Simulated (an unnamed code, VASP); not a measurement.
## Two plane-wave programs on Sr

File INCAR:

```
PREC = Accurate
ENCUT = 520
EDIFF = 1E-6
ISMEAR = 0
SIGMA = 0.15
LREAL = F
LASPH = T
NELM = 100
ALGO = Normal
ISIF = 2
LWAVE = F
LCHARG = F
GGA = PE
NBANDS = 11
```

The input KPOINTS:

```
regular mesh
0
Gamma
  14 14 14
```

Contents of POSCAR:

```
Sr
1.0
    0.0000000000      2.7989620000      2.7989620000
    2.7989620000      0.0000000000      2.7989620000
    2.7989620000      2.7989620000      0.0000000000
Sr
1
Direct
    0.0000000000      0.0000000000      0.0000000000
```

Input for the unnamed code:

```yaml
crystal:
  lattice:
    - [0.0, 2.798962, 2.798962]
    - [2.798962, 0.0, 2.798962]
    - [2.798962, 2.798962, 0.0]
  atoms:
    - { symbol: Sr, position: [0.0, 0.0, 0.0] }
basis:
  ecutwfc: 420
kpoints:
  mp_grid: { grid: [14, 14, 14] }
hamiltonian:
  xc: pbe
scf:
  occupations: { method: gaussian, width: 0.15 }
output:
  forces: true
  stress: true
  eigenvalues: true
```

Change from the starting cell: strain -0.080 along x and y, -0.080 along z, atoms carried along.

Alike in both runs: task single point; functional PBE; k mesh 14 × 14 × 14; occupations gaussian, width 0.15 eV; no spin polarisation.

|  | VASP | unnamed code |
| --- | --- | --- |
| version | VASP 6.6.1 | unnamed code |
| potentials or method | VASP PAW PBE potentials, release 64 (Sr_sv) | scalar-relativistic, plane waves, PAW |
| plane-wave cutoff (eV) | 520 | 420 |
| valence electrons in the cell | 10 | 10 |

```csv
,VASP,unnamed code,unnamed code less VASP
gap on the k mesh at the Fermi level (eV),0.17,0.17,-0.003
least direct gap on the mesh (eV),0.25,0.25,0.000
pressure (GPa),3.8,3.8,-0.02
```
